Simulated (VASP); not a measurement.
A run of VASP 6.6.1 is set up as follows.

POSCAR

```
MgO
1.0
   -0.0525541854      2.1021674158      2.1021674158
    2.1021674158     -0.0525541854      2.1021674158
    2.0496132304      2.0496132304      0.0000000000
Mg O
1 1
Direct
    0.0000000000      0.0000000000      0.0000000000
    0.5000000000      0.5000000000      0.5000000000
```

The input INCAR.step1:

```
SYSTEM = MgO
ALGO = Normal
EDIFF = 1E-5
ENCUT = 520
GGA = PE
ISIF = 2
ISMEAR = 0
LASPH = .TRUE.
LCHARG = .FALSE.
LREAL = .FALSE.
LWAVE = .TRUE.
NBANDS = 11
NELM = 60
PREC = Accurate
SIGMA = 0.01
```

The input INCAR.step2:

```
SYSTEM = MgO
ALGO = Normal
EDIFF = 1E-7
ENCUT = 520
GGA = PE
HFSCREEN = 0.2079
ISIF = 2
ISMEAR = 0
ISTART = 1
LASPH = .TRUE.
LCHARG = .FALSE.
LHFCALC = .TRUE.
LREAL = .FALSE.
LWAVE = .FALSE.
NBANDS = 11
NELM = 60
PREC = Accurate
PRECFOCK = Normal
SIGMA = 0.01
```

File KPOINTS:

```
k-points
0
G
  8 8 8
  0 0 0
```

Potentials or basis: VASP PAW PBE potentials, release 64 (Mg, O).

Command:

```console
$ cat potpaw_PBE.64/Mg/POTCAR potpaw_PBE.64/O/POTCAR > POTCAR
$ cp INCAR.step1 INCAR
$ mpirun -np 1 vasp_std > vasp.out
$ cp INCAR.step2 INCAR
$ mpirun -np 1 vasp_std > vasp.out
```

What does it give for the pressure?

-0.5 GPa.

Estimate the band gap on the k mesh.

6.28 eV.

Stress tensor (GPa, compression positive):
```
-0.34  7.81  0.00
 7.81 -0.34  0.00
 0.00  0.00 -0.89
```

Caveat: the cell differs from its parent crystal (shear xy strain -5.0%); the PAW data sets were made with another functional, which shifts forces and pressure a little.

Run time: the HSE06 single point behind this (2 atoms in its input) took 79 min on one MPI rank of AMD EPYC 9R45 (Zen 5). The host was shared with other jobs, which can slow a run.
